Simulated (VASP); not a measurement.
# Ti3AlN4 (I4/mmm) in VASP: notebook

Runs on Ti3AlN4. Level: PBE. Tasks: single point.

Program: VASP 6.6.1. These are calculated values, not measurements. Logs are shortened: lines on timing, memory, paths and dates and some standing lists are left out, and cuts for length are marked.

## 1. The cell of the first run

The structure is tetragonal, space group I4/mmm (No. 139). The conventional cell has a = 4.212 Å, b = 4.212 Å, c = 8.441 Å, α = 90.00°, β = 90.00°, γ = 90.00°. Ti (site symmetry -4m2) has 6 N at 2.11 Å within 2.8 Å. Ti (site symmetry 4/mmm) has 6 N at 2.11 to 2.23 Å within 2.8 Å. Al (site symmetry 4/mmm) has 6 N at 1.99 to 2.11 Å within 2.6 Å. N (site symmetry mmm) has 4 Ti at 2.11 Å and 2 Al at 2.11 Å and 12 N at 2.90 to 3.07 Å within 3.1 Å. Within 2.6 Å of N (site symmetry 4mm) lie 1 Al at 1.99 Å and 5 Ti at 2.11 to 2.23 Å.

## 2. Single point, PBE

INCAR reads:

```
SYSTEM = Ti3AlN4
PREC = Accurate
ENCUT = 520
EDIFF = 1E-6
ISMEAR = 0
SIGMA = 0.1
LREAL = .FALSE.
LASPH = .TRUE.
NELM = 60
ALGO = Normal
ISIF = 2
LWAVE = .FALSE.
LCHARG = .FALSE.
GGA = PE
NBANDS = 40
```

KPOINTS reads:

```
Automatic mesh
0
G
  12 12 12
  0 0 0
```

POSCAR reads:

```
Ti3AlN4
1.0
   -2.1061312190      2.1061312190      4.2204364080
    2.1061312190     -2.1061312190      4.2204364080
    2.1061312190      2.1061312190     -4.2204364080
Ti Al N
3 1 4
Direct
    0.7500000000      0.2500000000      0.5000000000
    0.2500000000      0.7500000000      0.5000000000
    0.5000000000      0.5000000000      0.0000000000
    0.0000000000      0.0000000000      0.0000000000
    0.5000000000      0.0000000000      0.5000000000
    0.0000000000      0.5000000000      0.5000000000
    0.2355446038      0.2355446038      0.0000000000
    0.7644553962      0.7644553962      0.0000000000
```

Potentials or basis: VASP PAW PBE potentials, release 64 (Ti_sv, Al, N).

Command:

```console
cat potpaw_PBE.64/Ti_sv/POTCAR potpaw_PBE.64/Al/POTCAR potpaw_PBE.64/N/POTCAR > POTCAR
mpirun -np 1 vasp_std > vasp.out
```

OUTCAR:

```text
SYSTEM = Ti3AlN4
   PREC = Accurate
   ENCUT = 520
   EDIFF = 1E-6
   ISMEAR = 0
   LREAL = .FALSE.
   LASPH = .TRUE.
   NELM = 60
   ISIF = 2
   GGA = PE

 ion  position               nearest neighbor table
   1  0.750  0.250  0.500-   8 2.11   7 2.11   8 2.11   7 2.11   6 2.11   5 2.11   4 2.98   4 2.98
                             4 2.98   4 2.98
   2  0.250  0.750  0.500-   8 2.11   7 2.11   8 2.11   7 2.11   6 2.11   5 2.11   4 2.98   4 2.98
                             4 2.98   4 2.98
   3  0.500  0.500  0.000-   5 2.11   6 2.11   5 2.11   6 2.11   7 2.23   8 2.23   4 2.98   4 2.98
                             4 2.98   4 2.98
   4  0.000  0.000  0.000-   7 1.99   8 1.99   5 2.11   6 2.11   6 2.11   5 2.11   3 2.98   3 2.98
                             3 2.98   3 2.98   2 2.98   2 2.98   1 2.98   1 2.98   1 2.98   2 2.98
   5  0.500  0.000  0.500-   3 2.11   4 2.11   3 2.11   4 2.11   1 2.11   2 2.11
   6  0.000  0.500  0.500-   3 2.11   4 2.11   4 2.11   3 2.11   1 2.11   2 2.11
   7  0.236  0.236  0.000-   4 1.99   2 2.11   1 2.11   1 2.11   2 2.11   3 2.23
   8  0.764  0.764  0.000-   4 1.99   2 2.11   1 2.11   1 2.11   2 2.11   3 2.23

  LATTYP: Found a body centered tetragonal cell.
 ALAT       =     4.2122624380
 C/A-ratio  =     2.0038810355

  Lattice vectors:

 A1 = (  -2.1061312190,   2.1061312190,   4.2204364080)
 A2 = (   2.1061312190,  -2.1061312190,   4.2204364080)
 A3 = (   2.1061312190,   2.1061312190,  -4.2204364080)

Analysis of symmetry for initial positions (statically):
=====================================================================
 Subroutine PRICEL returns:
 Original cell was already a primitive cell.

 Routine SETGRP: Setting up the symmetry group for a
 body centered tetragonal supercell.

 Subroutine GETGRP returns: Found 16 space group operations
 (whereof 16 operations were pure point group operations)
 out of a pool of 16 trial point group operations.

The static configuration has the point symmetry D_4h.

Analysis of symmetry for dynamics (positions and initial velocities):
=====================================================================
 Subroutine PRICEL returns:
 Original cell was already a primitive cell.

 Routine SETGRP: Setting up the symmetry group for a
 body centered tetragonal supercell.

 Subroutine GETGRP returns: Found 16 space group operations
 (whereof 16 operations were pure point group operations)
 out of a pool of 16 trial point group operations.

The dynamic configuration has the point symmetry D_4h.

 Subroutine INISYM returns: Found 16 space group operations
 (whereof 16 operations are pure point group operations),
 and found     1 'primitive' translations

----------------------------------------------------------------------------------------

                                     Primitive cell

  volume of cell :      74.8839

  direct lattice vectors                    reciprocal lattice vectors
    -2.106131219  2.106131219  4.220436408     0.000000000  0.237402112  0.118471161
     2.106131219 -2.106131219  4.220436408     0.237402112  0.000000000  0.118471161
     2.106131219  2.106131219 -4.220436408     0.237402112  0.237402112  0.000000000

  length of vectors
     5.165622992  5.165622992  5.165622992     0.265320898  0.265320898  0.335737287

  position of ions in fractional coordinates (direct lattice)
     0.750000000  0.250000000  0.500000000
     0.250000000  0.750000000  0.500000000
     0.500000000  0.500000000  0.000000000
     0.000000000  0.000000000  0.000000000
     0.500000000  0.000000000  0.500000000
     0.000000000  0.500000000  0.500000000
     0.235544604  0.235544604  0.000000000
     0.764455396  0.764455396  0.000000000

  ion indices of the primitive-cell ions
   primitive index   ion index
                 1           1
                 2           2
                 3           3
                 4           4
                 5           5
                 6           6
                 7           7
                 8           8

----------------------------------------------------------------------------------------

 KPOINTS: Automatic mesh

Automatic generation of k-mesh.
 Grid dimensions read from file:
 generate k-points for:   12   12   12

 Generating k-lattice:

  Cartesian coordinates                     Fractional coordinates (reciprocal lattice)
     0.000000000  0.019783509  0.009872597     0.083333333  0.000000000 -0.000000000
     0.019783509  0.000000000  0.009872597     0.000000000  0.083333333 -0.000000000
     0.019783509  0.019783509  0.000000000     0.000000000  0.000000000  0.083333333

  Length of vectors
     0.022110075  0.022110075  0.027978107

  Shift w.r.t. Gamma in fractional coordinates (k-lattice)
     0.000000000  0.000000000  0.000000000

 Subroutine IBZKPT returns following result:
 ===========================================

 Found    163 irreducible k-points:

 Following reciprocal coordinates:
            Coordinates               Weight
  0.000000  0.000000  0.000000      1.000000
  0.083333  0.000000 -0.000000      8.000000
  0.166667 -0.000000  0.000000      8.000000
  0.250000 -0.000000  0.000000      8.000000
  0.333333 -0.000000  0.000000      8.000000
  0.416667  0.000000  0.000000      8.000000
[... 16 lines left out ...]
  0.500000  0.166667  0.000000     16.000000
 -0.416667  0.166667 -0.000000     16.000000
 [... further k-points ...]
   k-points           NKPTS =    163   k-points in BZ     NKDIM =    163   number of bands    NBANDS=     40
   number of dos      NEDOS =    301   number of ions     NIONS =      8
   total plane-waves  NPLWV =  64000
   dimension x,y,z NGX =    40 NGY =   40 NGZ =   40
   dimension x,y,z NGXF=    80 NGYF=   80 NGZF=   80
   ions per type =               3   1   4
   NGX,Y,Z   is equivalent  to a cutoff of  12.87, 12.87, 12.87 a.u.
   NGXF,Y,Z  is equivalent  to a cutoff of  25.75, 25.75, 25.75 a.u.
 SYSTEM =  Ti3AlN4
   PREC   = accura    normal or accurate (medium, high low for compatibility)
   ISTART =      0    job   : 0-new  1-cont  2-samecut
   ICHARG =      2    charge: 1-file 2-atom 10-const
   ISPIN  =      1    spin polarized calculation?
   LNONCOLLINEAR =      F non collinear calculations
   LSORBIT =      F    spin-orbit coupling
   LASPH  =      T    aspherical Exc in radial PAW
   ENCUT  =  520.0 eV  38.22 Ry    6.18 a.u.   9.60  9.60  9.60*2*pi/ulx,y,z
   NELM   =     60;   NELMIN=  2; NELMDL= -5     # of ELM steps
   EDIFF  = 0.1E-05   stopping-criterion for ELM
   LREAL  =      F    real-space projection
   EDIFFG = 0.1E-04   stopping-criterion for IOM
   NSW    =      0    number of steps for IOM
   IBRION =     -1    ionic relax: 0-MD 1-quasi-New 2-CG
   NFREE  =      0    steps in history (QN), initial steepest desc. (CG)
   ISIF   =      2    stress and relaxation
   ISYM   =      2    0-nonsym 1-usesym 2-fastsym
   POTIM  = 0.5000    time-step for ionic-motion
   TEBEG  =    0.0;   TEEND  =   0.0 temperature during run
   PSTRESS=    0.0 pullay stress
   NELECT =      59.0000    total number of electrons
   NUPDOWN=      -1.0000    fix difference up-down
   EMIN   =  10.00;   EMAX   =-10.00  energy-range for DOS
   EFERMI =   0.00;   METHOD = LEGACY
   ISMEAR =     0;   SIGMA  =   0.10  broadening in eV -4-tet -1-fermi 0-gaus
   EFERMI_NEDOS =   21; number of points for ismear=-14 and -15
   IALGO  =     38    algorithm
   IMIX   =      4    mixing-type and parameters
     AMIX     =   0.40;   BMIX     =  1.00
     AMIX_MAG =   1.60;   BMIX_MAG =  1.00
  volume/ion in A,a.u.               =       9.36        63.17
  Fermi-wavevector in a.u.,A,eV,Ry     =   1.512038  2.857338 31.106450  2.286260
  Thomas-Fermi vector in A             =   2.622016
   LORBIT       =      0    0 simple, 1 ext, 2 COOP (PROOUT), +10 PAW based schemes
   GGA     = PE    functional components
   LHFCALC =     F    Hartree Fock is set to
   AEXX    =    0.0000 exact exchange contribution
   IVDW    =     0    specifies the selected vdW correction
   LEPSILON=     F    determine dielectric tensor
   LRPA    =     F    only Hartree local field effects (RPA)
 non-spin polarized calculation
 Gauss-broadening in eV      SIGMA  =   0.10
  energy-cutoff  :      520.00
  volume of cell :       74.88
 maximum number of plane-waves:      2055
   NGX = 19   NGY = 19   NGZ = 19

 number of electron      59.0000003 magnetization

 Free energy of the ion-electron system (eV)
  ---------------------------------------------------
  ext. energy  EPLUGINS =         0.00000000
  ---------------------------------------------------
  free energy    TOTEN  =       -72.85753039 eV

  energy without entropy =      -72.84453663  energy(sigma->0) =      -72.85103351

 E-fermi :  11.3502     XC(G=0): -12.7753

 val. band max:       11.3448790149   @ k =   0.2500   0.2500   0.0000
 cond. band min:      11.3599231717   @ k =   0.5000   0.1667   0.0833
 fundamental gap:      0.0150441568
 Fermi energy:        11.3501611447

 k-point     1 :       0.0000    0.0000    0.0000
  band No.  band energies     occupation
      1     -46.4575      2.00000
      2     -46.3687      2.00000
      3     -46.3192      2.00000
      4     -22.8692      2.00000
      5     -22.8540      2.00000
      6     -22.8540      2.00000
[... 32 lines left out ...]
     39      13.6409      0.00000
     40      13.8159      0.00000

 k-point     2 :       0.0833    0.0000   -0.0000
  band No.  band energies     occupation
      1     -46.4556      2.00000
      2     -46.3698      2.00000
      3     -46.3198      2.00000
      4     -22.8765      2.00000
      5     -22.8511      2.00000
      6     -22.8432      2.00000
[... 935 lines left out ...]
     39      14.8158      0.00000
     40      15.1193      0.00000

 k-point    24 :      -0.4167    0.1667   -0.0000
  band No.  band energies     occupation
      1     -46.4188      2.00000
      2     -46.3955      2.00000
      3     -46.3298      2.00000
      4     -22.9194      2.00000
      5     -22.8850      2.00000
      6     -22.8390      2.00000
[... 32 lines left out ...]
     39      14.8001      0.00000
     40      15.1633      0.00000

 [... further k-points ...]

------------------------ aborting loop because EDIFF is reached ----------------------------------------

  FORCE on cell =-STRESS in cart. coord.  units (eV):
  Direction    XX          YY          ZZ          XY          YZ          ZX
  --------------------------------------------------------------------------------------
  -------------------------------------------------------------------------------------
  Total        0.1197742      0.1197742      0.1100805      0.0000000      0.0000000     -0.0000000
  in kB        2.5626292      2.5626292      2.3552271      0.0000000      0.0000000     -0.0000000
  external PRESSURE =       2.4934952 kB  Pullay stress =       0.0000000 kB

 VOLUME and BASIS-vectors are now :
 -----------------------------------------------------------------------------
  energy-cutoff  :      520.00
  volume of cell :       74.88
      direct lattice vectors                 reciprocal lattice vectors
    -2.106131219  2.106131219  4.220436408     0.000000000  0.237402112  0.118471161
     2.106131219 -2.106131219  4.220436408     0.237402112  0.000000000  0.118471161
     2.106131219  2.106131219 -4.220436408     0.237402112  0.237402112  0.000000000

 POSITION                                       TOTAL-FORCE (eV/Angst)
 -----------------------------------------------------------------------------------
      0.00000      2.10613      2.11022         0.000000      0.000000     -0.000000
      2.10613      0.00000      2.11022         0.000000      0.000000      0.000000
      0.00000      0.00000      4.22044         0.000000      0.000000      0.000000
      0.00000      0.00000      0.00000         0.000000      0.000000      0.000000
      0.00000      2.10613      0.00000         0.000000      0.000000      0.000000
      2.10613      0.00000      0.00000         0.000000      0.000000      0.000000
      0.00000      0.00000      1.98820         0.000000      0.000000     -0.016793
      0.00000      0.00000      6.45267        -0.000000     -0.000000      0.016793
 -----------------------------------------------------------------------------------
    total drift:                               -0.000000     -0.000000      0.000000

  FREE ENERGIE OF THE ION-ELECTRON SYSTEM (eV)
  ---------------------------------------------------
  free  energy   TOTEN  =       -72.8575303922 eV

  energy  without entropy=      -72.8445366283  energy(sigma->0) =      -72.85103351
```

It took 22 min on 1 thread of Intel Xeon 8259CL, shared host; peak memory 0.53 GiB.

Results:

```
Free energy            : -72.8575 eV
Pressure               : 0.2 GPa
Largest force          : 0.017 eV/Å
Band gap on the k mesh : zero (an odd number of electrons rules out a gap without spin polarisation)
```

Forces in eV/Å, atoms in the order of the input:
```
Ti   0.000  0.000  0.000
Ti   0.000  0.000  0.000
Ti   0.000  0.000  0.000
Al   0.000  0.000  0.000
N    0.000  0.000  0.000
N    0.000  0.000  0.000
N    0.000  0.000 -0.017
N    0.000  0.000  0.017
```

Levels at points of the mesh, in eV from the Fermi level:
```
           k point  band 26  band 27  band 28  band 29  band 30  band 31  band 32  band 33
(0.00, 0.00, 0.00)    -2.51    -2.04    -1.98    -1.98    -0.32    -0.32     0.22     1.00
(0.50, 0.00, 0.00)    -4.08    -3.91    -3.29    -0.78     0.60     1.01     1.18     1.22
(0.50, 0.50, 0.00)    -4.53    -4.36    -3.39     0.99     1.52     1.52     1.70     1.81
(0.50, 0.50, 0.50)    -3.03    -2.93    -2.93    -2.39    -2.39    -1.97    -0.55     1.16
```

Caveat: an odd number of electrons without spin polarisation forces a metal; a magnetic or distorted state may lie lower.

(Part 1 of 2 ends here.)

The gap in the log of VASP goes by the Fermi energy; the results here count the filled bands.